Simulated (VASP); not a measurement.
# Be3Te2Se (I4/mmm) in VASP: single point with PBE

Aim: the single point of Be3Te2Se with PBE.

All numbers are computed with VASP 6.6.1; they aren't measurements. Logs are shortened: lines on timing, memory, paths and dates and some standing lists are left out, and cuts for length are marked.

## (1) The cell of the first run

The structure is tetragonal, space group I4/mmm (No. 139). The conventional cell has a = 5.513 Å, b = 5.513 Å, c = 9.805 Å, α = 90.00°, β = 90.00°, γ = 90.00°. Within 3.2 Å of Be (site symmetry -4m2) lie 2 Te at 2.45 Å. Within 3.7 Å of Be (site symmetry 4/mmm) lie 4 Te at 2.76 Å and 8 Be at 3.69 Å. Te (site symmetry mmm) has 4 Be at 2.45 to 2.76 Å and 2 Se at 2.76 Å within 3.2 Å. Se (site symmetry 4/mmm) has 4 Te at 2.76 Å and 8 Be at 3.69 Å within 3.7 Å.

The cell was generated, and may not be a known phase.

## (2) Single point, PBE

INCAR reads:

```
PREC = Accurate ; ENCUT = 600
EDIFF = 1E-6 ; ISMEAR = 0
SIGMA = 0.15 ; LREAL = False
LASPH = True ; NELM = 120
ALGO = Normal ; ISIF = 2
LWAVE = False ; LCHARG = False
GGA = PE ; NBANDS = 21
GGA_COMPAT = False
```

KPOINTS reads:

```
Automatic mesh
0
Gamma
  3 3 3
```

POSCAR reads:

```
Be3Te2Se
1.0
   -2.7565402388      2.7565402388      4.9025221726
    2.7565402388     -2.7565402388      4.9025221726
    2.7565402388      2.7565402388     -4.9025221726
Be Te Se
3 2 1
Direct
    0.7500000000      0.2500000000      0.5000000000
    0.2500000000      0.7500000000      0.5000000000
    0.0000000000      0.0000000000      0.0000000000
    0.5000000000      0.0000000000      0.5000000000
    0.0000000000      0.5000000000      0.5000000000
    0.5000000000      0.5000000000      0.0000000000
```

Potentials or basis: VASP PAW PBE potentials, release 64 (Be, Te, Se).

The run is started by

```sh
cat potpaw_PBE.64/Be/POTCAR potpaw_PBE.64/Te/POTCAR potpaw_PBE.64/Se/POTCAR > POTCAR
mpirun -np 1 vasp_std > vasp.out
```

OUTCAR:

```text
PREC = Accurate
   ENCUT = 600
   EDIFF = 1E-6
   ISMEAR = 0
   LREAL = False
   LASPH = True
   NELM = 120
   ISIF = 2
   GGA = PE

 ion  position               nearest neighbor table
   1  0.750  0.250  0.500-   4 2.45   5 2.45
   2  0.250  0.750  0.500-   4 2.45   5 2.45
   3  0.000  0.000  0.000-   4 2.76   5 2.76   5 2.76   4 2.76
   4  0.500  0.000  0.500-   1 2.45   2 2.45   3 2.76   6 2.76   6 2.76   3 2.76
   5  0.000  0.500  0.500-   1 2.45   2 2.45   3 2.76   6 2.76   3 2.76   6 2.76
   6  0.500  0.500  0.000-   4 2.76   5 2.76   4 2.76   5 2.76

  LATTYP: Found a body centered tetragonal cell.
 ALAT       =     5.5130804776
 C/A-ratio  =     1.7785055714

  Lattice vectors:

 A1 = (  -2.7565402388,   2.7565402388,   4.9025221726)
 A2 = (   2.7565402388,  -2.7565402388,   4.9025221726)
 A3 = (   2.7565402388,   2.7565402388,  -4.9025221726)

Analysis of symmetry for initial positions (statically):
=====================================================================
 Subroutine PRICEL returns:
 Original cell was already a primitive cell.

 Routine SETGRP: Setting up the symmetry group for a
 body centered tetragonal supercell.

 Subroutine GETGRP returns: Found 16 space group operations
 (whereof 16 operations were pure point group operations)
 out of a pool of 16 trial point group operations.

The static configuration has the point symmetry D_4h.

Analysis of symmetry for dynamics (positions and initial velocities):
=====================================================================
 Subroutine PRICEL returns:
 Original cell was already a primitive cell.

 Routine SETGRP: Setting up the symmetry group for a
 body centered tetragonal supercell.

 Subroutine GETGRP returns: Found 16 space group operations
 (whereof 16 operations were pure point group operations)
 out of a pool of 16 trial point group operations.

The dynamic configuration has the point symmetry D_4h.

 Subroutine INISYM returns: Found 16 space group operations
 (whereof 16 operations are pure point group operations),
 and found     1 'primitive' translations

----------------------------------------------------------------------------------------

                                     Primitive cell

  volume of cell :     149.0075

  direct lattice vectors                    reciprocal lattice vectors
    -2.756540239  2.756540239  4.902522173     0.000000000  0.181386795  0.101988320
     2.756540239 -2.756540239  4.902522173     0.181386795  0.000000000  0.101988320
     2.756540239  2.756540239 -4.902522173     0.181386795  0.181386795  0.000000000

  length of vectors
     6.263525511  6.263525511  6.263525511     0.208093217  0.208093217  0.256519666

  position of ions in fractional coordinates (direct lattice)
     0.750000000  0.250000000  0.500000000
     0.250000000  0.750000000  0.500000000
     0.000000000  0.000000000  0.000000000
     0.500000000  0.000000000  0.500000000
     0.000000000  0.500000000  0.500000000
     0.500000000  0.500000000  0.000000000

  ion indices of the primitive-cell ions
   primitive index   ion index
                 1           1
                 2           2
                 3           3
                 4           4
                 5           5
                 6           6

----------------------------------------------------------------------------------------

 KPOINTS: Automatic mesh

Automatic generation of k-mesh.
 Grid dimensions read from file:
 generate k-points for:    3    3    3

 Generating k-lattice:

  Cartesian coordinates                     Fractional coordinates (reciprocal lattice)
     0.000000000  0.060462265  0.033996107     0.333333333  0.000000000  0.000000000
     0.060462265  0.000000000  0.033996107     0.000000000  0.333333333  0.000000000
     0.060462265  0.060462265  0.000000000     0.000000000  0.000000000  0.333333333

  Length of vectors
     0.069364406  0.069364406  0.085506555

  Shift w.r.t. Gamma in fractional coordinates (k-lattice)
     0.000000000  0.000000000  0.000000000

 Subroutine IBZKPT returns following result:
 ===========================================

 Found      6 irreducible k-points:

 Following reciprocal coordinates:
            Coordinates               Weight
  0.000000  0.000000  0.000000      1.000000
  0.333333 -0.000000  0.000000      8.000000
  0.333333  0.333333  0.000000      8.000000
 -0.333333  0.333333  0.000000      4.000000
 -0.333333  0.333333  0.333333      4.000000
 -0.333333 -0.333333  0.333333      2.000000
   k-points           NKPTS =      6   k-points in BZ     NKDIM =      6   number of bands    NBANDS=     21
   number of dos      NEDOS =    301   number of ions     NIONS =      6
   total plane-waves  NPLWV = 125000
   dimension x,y,z NGX =    50 NGY =   50 NGZ =   50
   dimension x,y,z NGXF=   100 NGYF=  100 NGZF=  100
   ions per type =               3   2   1
   NGX,Y,Z   is equivalent  to a cutoff of  13.27, 13.27, 13.27 a.u.
   NGXF,Y,Z  is equivalent  to a cutoff of  26.54, 26.54, 26.54 a.u.
 SYSTEM =  unknown system
   PREC   = accura    normal or accurate (medium, high low for compatibility)
   ISTART =      0    job   : 0-new  1-cont  2-samecut
   ICHARG =      2    charge: 1-file 2-atom 10-const
   ISPIN  =      1    spin polarized calculation?
   LNONCOLLINEAR =      F non collinear calculations
   LSORBIT =      F    spin-orbit coupling
   LASPH  =      T    aspherical Exc in radial PAW
   ENCUT  =  600.0 eV  44.10 Ry    6.64 a.u.  12.51 12.51 12.51*2*pi/ulx,y,z
   NELM   =    120;   NELMIN=  2; NELMDL= -5     # of ELM steps
   EDIFF  = 0.1E-05   stopping-criterion for ELM
   LREAL  =      F    real-space projection
   EDIFFG = 0.1E-04   stopping-criterion for IOM
   NSW    =      0    number of steps for IOM
   IBRION =     -1    ionic relax: 0-MD 1-quasi-New 2-CG
   NFREE  =      0    steps in history (QN), initial steepest desc. (CG)
   ISIF   =      2    stress and relaxation
   ISYM   =      2    0-nonsym 1-usesym 2-fastsym
   POTIM  = 0.5000    time-step for ionic-motion
   TEBEG  =    0.0;   TEEND  =   0.0 temperature during run
   PSTRESS=    0.0 pullay stress
   NELECT =      24.0000    total number of electrons
   NUPDOWN=      -1.0000    fix difference up-down
   EMIN   =  10.00;   EMAX   =-10.00  energy-range for DOS
   EFERMI =   0.00;   METHOD = LEGACY
   ISMEAR =     0;   SIGMA  =   0.15  broadening in eV -4-tet -1-fermi 0-gaus
   EFERMI_NEDOS =   21; number of points for ismear=-14 and -15
   IALGO  =     38    algorithm
   IMIX   =      4    mixing-type and parameters
     AMIX     =   0.40;   BMIX     =  1.00
     AMIX_MAG =   1.60;   BMIX_MAG =  1.00
  volume/ion in A,a.u.               =      24.83       167.59
  Fermi-wavevector in a.u.,A,eV,Ry     =   0.890723  1.683222 10.794684  0.793387
  Thomas-Fermi vector in A             =   2.012450
   LORBIT       =      0    0 simple, 1 ext, 2 COOP (PROOUT), +10 PAW based schemes
   GGA     = PE    functional components
   LHFCALC =     F    Hartree Fock is set to
   AEXX    =    0.0000 exact exchange contribution
   IVDW    =     0    specifies the selected vdW correction
   LEPSILON=     F    determine dielectric tensor
   LRPA    =     F    only Hartree local field effects (RPA)
 non-spin polarized calculation
 Gauss-broadening in eV      SIGMA  =   0.15
  energy-cutoff  :      600.00
  volume of cell :      149.01
 maximum number of plane-waves:      5003
 NGX is ok and might be reduce to    50

 number of electron      24.0000000 magnetization

 Free energy of the ion-electron system (eV)
  ---------------------------------------------------
  ext. energy  EPLUGINS =         0.00000000
  ---------------------------------------------------
  free energy    TOTEN  =       -14.65475289 eV

  energy without entropy =      -14.62101960  energy(sigma->0) =      -14.63788625

 E-fermi :   4.5247     XC(G=0):  -8.5848

 val. band max:        4.4664609575   @ k =  -0.3333   0.3333   0.0000
 cond. band min:       4.5945279570   @ k =  -0.3333   0.3333   0.0000
 fundamental gap:      0.1280669996
 Fermi energy:         4.5246883024

 k-point     1 :       0.0000    0.0000    0.0000
  band No.  band energies     occupation
      1     -10.5652      2.00000
      2      -7.5348      2.00000
      3      -6.4045      2.00000
      4      -2.3160      2.00000
      5      -2.3160      2.00000
      6      -1.1031      2.00000
      7      -0.5540      2.00000
      8       0.7439      2.00000
      9       0.7439      2.00000
     10       2.3748      2.00000
     11       2.7384      2.00000
     12       2.9779      2.00000
     13       4.3380      1.92160
     14       4.3380      1.92160
     15       6.5011      0.00000
     16       7.2275      0.00000
     17       7.5507      0.00000
     18       7.5507      0.00000
     19       8.3077      0.00000
     20       9.2883      0.00000
     21       9.2883      0.00000

 k-point     2 :       0.3333   -0.0000    0.0000
  band No.  band energies     occupation
      1     -10.2468      2.00000
      2      -8.1352      2.00000
      3      -6.8050      2.00000
      4      -2.0850      2.00000
      5      -1.1804      2.00000
      6      -0.8253      2.00000
      7      -0.5988      2.00000
      8       0.0766      2.00000
      9       0.4653      2.00000
     10       2.3592      2.00000
     11       3.5995      2.00000
     12       4.3151      1.95181
     13       5.0348      0.00000
     14       5.0689      0.00000
     15       5.0985      0.00000
     16       6.3540      0.00000
     17       6.9039      0.00000
     18       7.2715      0.00000
     19       8.3236      0.00000
     20       8.5772      0.00000
     21       8.9402      0.00000

 k-point     3 :       0.3333    0.3333    0.0000
  band No.  band energies     occupation
      1      -9.8755      2.00000
      2      -8.2058      2.00000
      3      -7.7575      2.00000
      4      -1.7656      2.00000
      5      -1.3925      2.00000
      6      -0.4222      2.00000
      7       0.0830      2.00000
      8       0.3308      2.00000
      9       1.8163      2.00000
     10       1.9758      2.00000
     11       3.7522      2.00000
     12       4.1535      1.99953
     13       4.7272      0.05627
     14       4.9344      0.00011
     15       5.0818      0.00000
     16       5.9253      0.00000
     17       6.2506      0.00000
     18       7.6628      0.00000
     19       7.8525      0.00000
     20       7.9115      0.00000
     21       7.9504      0.00000

 k-point     4 :      -0.3333    0.3333    0.0000
  band No.  band energies     occupation
      1      -9.8959      2.00000
      2      -8.1598      2.00000
      3      -7.7832      2.00000
      4      -1.7314      2.00000
      5      -1.0878      2.00000
      6      -0.5127      2.00000
      7       0.1439      2.00000
      8       0.3035      2.00000
      9       1.5369      2.00000
     10       1.9194      2.00000
     11       3.2220      2.00000
     12       4.2501      1.99038
     13       4.4665      1.41698
     14       4.5945      0.51025
     15       5.1253      0.00000
     16       6.4189      0.00000
     17       6.5218      0.00000
     18       7.2191      0.00000
     19       7.4308      0.00000
     20       8.9002      0.00000
     21       8.9760      0.00000

 k-point     5 :      -0.3333    0.3333    0.3333
  band No.  band energies     occupation
      1     -10.2217      2.00000
      2      -8.1627      2.00000
      3      -6.7964      2.00000
      4      -2.1536      2.00000
      5      -1.9377      2.00000
      6      -0.7210      2.00000
      7      -0.0710      2.00000
      8       0.1400      2.00000
      9       0.5517      2.00000
     10       2.5550      2.00000
     11       3.6838      2.00000
     12       4.6961      0.10614
     13       5.0067      0.00001
     14       5.2278      0.00000
     15       6.0260      0.00000
     16       6.4567      0.00000
     17       6.9588      0.00000
     18       7.7492      0.00000
     19       7.9018      0.00000
     20       8.5976      0.00000
     21       8.8254      0.00000

 k-point     6 :      -0.3333   -0.3333    0.3333
  band No.  band energies     occupation
      1     -10.5302      2.00000
      2      -7.5699      2.00000
      3      -6.3871      2.00000
      4      -2.4182      2.00000
      5      -2.4182      2.00000
      6      -2.0901      2.00000
      7      -0.0160      2.00000
      8       0.8127      2.00000
      9       0.8127      2.00000
     10       2.7800      2.00000
     11       3.0424      2.00000
     12       5.0994      0.00000
     13       5.4360      0.00000
     14       5.4724      0.00000
     15       5.4724      0.00000
     16       6.6671      0.00000
     17       7.2372      0.00000
     18       7.2372      0.00000
     19       7.4910      0.00000
     20       8.3583      0.00000
     21       8.3583      0.00000

------------------------ aborting loop because EDIFF is reached ----------------------------------------

  FORCE on cell =-STRESS in cart. coord.  units (eV):
  Direction    XX          YY          ZZ          XY          YZ          ZX
  --------------------------------------------------------------------------------------
  -------------------------------------------------------------------------------------
  Total        0.0678569      0.0678569      0.0564825      0.0000000     -0.0000000      0.0000000
  in kB        0.7296199      0.7296199      0.6073184      0.0000000     -0.0000000      0.0000000
  external PRESSURE =       0.6888527 kB  Pullay stress =       0.0000000 kB

 VOLUME and BASIS-vectors are now :
 -----------------------------------------------------------------------------
  energy-cutoff  :      600.00
  volume of cell :      149.01
      direct lattice vectors                 reciprocal lattice vectors
    -2.756540239  2.756540239  4.902522173     0.000000000  0.181386795  0.101988320
     2.756540239 -2.756540239  4.902522173     0.181386795  0.000000000  0.101988320
     2.756540239  2.756540239 -4.902522173     0.181386795  0.181386795  0.000000000

 POSITION                                       TOTAL-FORCE (eV/Angst)
 -----------------------------------------------------------------------------------
     -0.00000      2.75654      2.45126        -0.000000      0.000000     -0.000000
      2.75654     -0.00000      2.45126         0.000000     -0.000000     -0.000000
      0.00000      0.00000      0.00000        -0.000000      0.000000      0.000000
      0.00000      2.75654      0.00000        -0.000000      0.000000      0.000000
      2.75654      0.00000      0.00000        -0.000000      0.000000      0.000000
      0.00000      0.00000      4.90252        -0.000000      0.000000      0.000000
 -----------------------------------------------------------------------------------
    total drift:                               -0.000000      0.000000     -0.000000

  FREE ENERGIE OF THE ION-ELECTRON SYSTEM (eV)
  ---------------------------------------------------
  free  energy   TOTEN  =       -14.6547528925 eV

  energy  without entropy=      -14.6210196039  energy(sigma->0) =      -14.63788625
```

Run time: 47 s. Hardware: 1 thread of Intel Xeon 8481C, shared host; peak memory 0.35 GiB.

What came out:

```yaml
Free_energy: -14.6548 eV
Pressure: 0.1 GPa
Band_gap_on_the_k_mesh: zero (bands 12 and 13 overlap by 0.76 eV)
```

Levels at points of the mesh, in eV from the Fermi level:
```csv
k point,band 8,band 9,band 10,band 11,band 12,band 13,band 14,band 15,band 16,band 17
"(0.00, 0.00, 0.00)",-3.78,-3.78,-2.15,-1.79,-1.55,-0.19,-0.19,1.98,2.70,3.03
```

Caveat: the k points lie up to 0.44 Å⁻¹ apart, too coarse for converged energies and pressures of a metal; semilocal functionals underestimate gaps, and a narrow one can read as zero; spin-orbit coupling is left out, which moves the levels of the heavy elements.

The gap in the log of VASP goes by the Fermi energy; the results here count the filled bands.